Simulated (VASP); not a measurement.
Here is a VASP 6.6.1 calculation.

File INCAR:

```
PREC     = Accurate       # precision mode
ENCUT    = 400            # plane-wave cutoff, eV
EDIFF    = 1E-6           # SCF threshold, eV
ISMEAR   = 0              # smearing method
SIGMA    = 0.1            # smearing width, eV
LREAL    = F              # projectors in reciprocal space
LASPH    = T              # aspherical terms in the spheres
NELM     = 120            # most SCF steps
ALGO     = Normal         # electronic algorithm
ISIF     = 2              # what is computed and relaxed
LWAVE    = F              # write WAVECAR
LCHARG   = F              # write CHGCAR
LDIPOL   = T            
IDIPOL   = 3            
DIPOL    = 0.5 0.5 0.500
GGA      = PS             # functional
NBANDS   = 66             # bands
GGA_COMPAT= F            
NELMDL   = -8
```

The input KPOINTS:

```
Automatic mesh
0
Gamma
  16 16 1
```

The input POSCAR:

```
Ag
1.0
    2.8892382846      0.0000000015      0.0000000000
    1.4446191411      2.5021537528      0.0000000000
    0.0000000000      0.0000000000     35.2314790000
Ag
10
Direct
    1.0000000000      0.0000000000      0.2046140000
    0.3333333333      0.3333333333      0.2700040000
    0.6666666667      0.6666666667      0.3355670000
    1.0000000000      0.0000000000      0.4012710000
    0.3333333333      0.3333333333      0.4671600000
    0.6666666667      0.6666666667      0.5328400000
    0.0000000000      1.0000000000      0.5987290000
    0.3333333333      0.3333333333      0.6644330000
    0.6666666667      0.6666666667      0.7299960000
    0.0000000000      1.0000000000      0.7953860000
```

Potentials or basis: VASP PAW PBE potentials, release 64 (Ag).

The run is started by

```sh
$ cat potpaw_PBE.64/Ag/POTCAR > POTCAR
$ mpirun -np 1 vasp_std > vasp.out
```

**Question.** Predict the band gap on the k mesh.

**Answer.** Zero (bands 55 and 56 overlap by 6.36 eV).

**Question.** What does it give for the largest force?

**Answer.** 0.008 eV/Å.

Forces in eV/Å, atoms in the order of the input:
```
Ag   0.000  0.000  0.004
Ag   0.000  0.000  0.005
Ag   0.000  0.000 -0.003
Ag   0.000  0.000 -0.008
Ag   0.000  0.000  0.001
Ag   0.000  0.000 -0.001
Ag   0.000  0.000  0.008
Ag   0.000  0.000  0.003
Ag   0.000  0.000 -0.005
Ag   0.000  0.000 -0.004
```

Caveat: the PAW data sets were made with another functional, which shifts forces and pressure a little.

The PBEsol single point behind this (10 atoms in its input) took 19 min on one MPI rank of virtual AMD Turin. The host was shared, so the time is rough.
